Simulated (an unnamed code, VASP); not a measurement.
## CdS in VASP and in the unnamed code

```
CELL_PARAMETERS angstrom
-2.09858 -3.63485 0.00000
2.09858 -3.63485 0.00000
0.00000 -0.60581 13.65546
ATOMIC_POSITIONS crystal
Cd 0.59118 0.59118 0.90583
Cd 0.63285 0.63285 0.40583
Cd 0.32035 0.32035 0.15583
Cd 0.27868 0.27868 0.65583
S 0.65882 0.65882 0.09417
S 0.61715 0.61715 0.59417
S 0.30465 0.30465 0.34417
S 0.26299 0.26299 0.84417
```

Alike in both runs: task single point; functional PBE; k mesh 7 × 7 × 2; occupations gaussian, width 0.05 eV; no spin polarisation.

|  | VASP | unnamed code |
| --- | --- | --- |
| version | VASP 6.6.1 | unnamed code |
| potentials or method | VASP PAW PBE potentials, release 64 (Cd, S) | scalar-relativistic, plane waves, PAW |
| plane-wave cutoff (eV) | 520 | 420 |
| valence electrons in the cell | 72 | 104 |

The unnamed code gave:

| Property | Result |
| --- | --- |
| gap on the k mesh at the Fermi level (eV) | 1.05 |
| least direct gap on the mesh (eV) | 1.05 |
| pressure (GPa) | -0.2 |
| traceless stress, the component that is largest in VASP (GPa) | 0.61 |
| rms of the force components (eV/Å) | 0.078 |

**Question.** Estimate VASP's values.

**Answer.** gap on the k mesh at the Fermi level (eV): 1.05; least direct gap on the mesh (eV): 1.05; pressure (GPa): 0.1; traceless stress, the component that is largest in VASP (GPa): 0.60; rms of the force components (eV/Å): 0.079.

Atom by atom the forces differ by 0.002 eV/Å (rms over components). With one functional, cell and mesh, what is left measures potentials, basis and numerics. VASP's potentials hold 72 valence electrons a cell and the unnamed code's 104, so a difference there can come from the potentials and not from the codes.

How long it took:

|  | VASP | unnamed code |
| --- | --- | --- |
| wall time | not given | 13 s |
| run on | 1 core | 2 threads |
| processor | AMD EPYC 7571 | Arm Neoverse V2 |
| launch command | `mpirun -np 1 vasp_std > vasp.out` | `dft run input.yaml --threads 2 --pin off --max-ram 4096MiB --backend cpu --events-out ev --progress --plain --runs-dir out` |

Each run was timed once on a host shared with other jobs, which can slow it. A run may also have computed things that aren't shown. The unnamed code was a development build. These times show the scale of the cost.
